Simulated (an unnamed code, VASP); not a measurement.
## CaS in VASP and in the unnamed code

File INCAR:

```
SYSTEM = CaS
ALGO = Normal ; EDIFF = 1E-6
ENCUT = 500 ; GGA = PE
GGA_COMPAT = .False. ; ISIF = 2
ISMEAR = -1 ; LASPH = .True.
LCHARG = .False. ; LREAL = .False.
LWAVE = .False. ; NBANDS = 15
NELM = 120 ; PREC = Accurate
SIGMA = 0.05
```

Contents of KPOINTS:

```
k-points
0
Gamma
  8 8 8
  0 0 0
```

The input POSCAR:

```
CaS
1.0
    0.0000000000      2.8618283633      2.8618283633
    2.8618283633      0.0000000000      2.8618283633
    2.8618283633      2.8618283633      0.0000000000
Ca S
1 1
Direct
    0.0000000000      0.0000000000      0.0000000000
    0.5000000000      0.5000000000      0.5000000000
```

File input.yaml:

```yaml
crystal:
  lattice:
    - [0.0, 2.8618283633, 2.8618283633]
    - [2.8618283633, 0.0, 2.8618283633]
    - [2.8618283633, 2.8618283633, 0.0]
  atoms:
    - { symbol: Ca, position: [0.0, 0.0, 0.0] }
    - { symbol: S, position: [0.5, 0.5, 0.5] }
kpoints:
  mp_grid: { grid: [8, 8, 8] }
scf:
  occupations: { method: fermi_dirac, width: 0.05 }
hamiltonian:
  xc: pbe
  pseudopotentials: { kind: all_electron, lapw: { basis_error: 0.0005 } }
output:
  forces: true
  stress: true
  eigenvalues: true
```

Change from the starting cell: volume scaled by 1.02.

Alike in both runs: task single point; functional PBE; k mesh 8 × 8 × 8; occupations fermi-dirac, width 0.05 eV; no spin polarisation.

|  | VASP | unnamed code |
| --- | --- | --- |
| version | VASP 6.6.1 | unnamed code |
| potentials or method | VASP PAW PBE potentials, release 64 (Ca_sv, S), cutoff 500 eV | all-electron LAPW, scalar-relativistic |

|  | VASP | unnamed code | unnamed code less VASP |
| --- | --- | --- | --- |
| gap on the k mesh at the Fermi level (eV) | 2.39 | 2.40 | +0.005 |
| least direct gap on the mesh (eV) | 3.19 | 3.19 | +0.005 |
| pressure (GPa) | -0.2 | -0.4 | -0.15 |

The unnamed code ran all-electron here, and VASP with PAW potentials.

Cost of the runs:

|  | VASP | unnamed code |
| --- | --- | --- |
| wall time | not given | 3.8 s |
| run on | 1 core | 1 thread |
| processor | Intel Xeon 6975P-C (Granite Rapids) | Arm Neoverse V1 |
| launch command | `mpirun -np 1 vasp_std > vasp.out` | `dft run input.yaml --threads 1 --pin off --max-ram 3072MiB --backend cpu --events-out ev --progress --plain --runs-dir out` |

Each run was timed once on a host shared with other jobs, which can slow it. A run may also have computed things that aren't shown. The unnamed code was a development build.
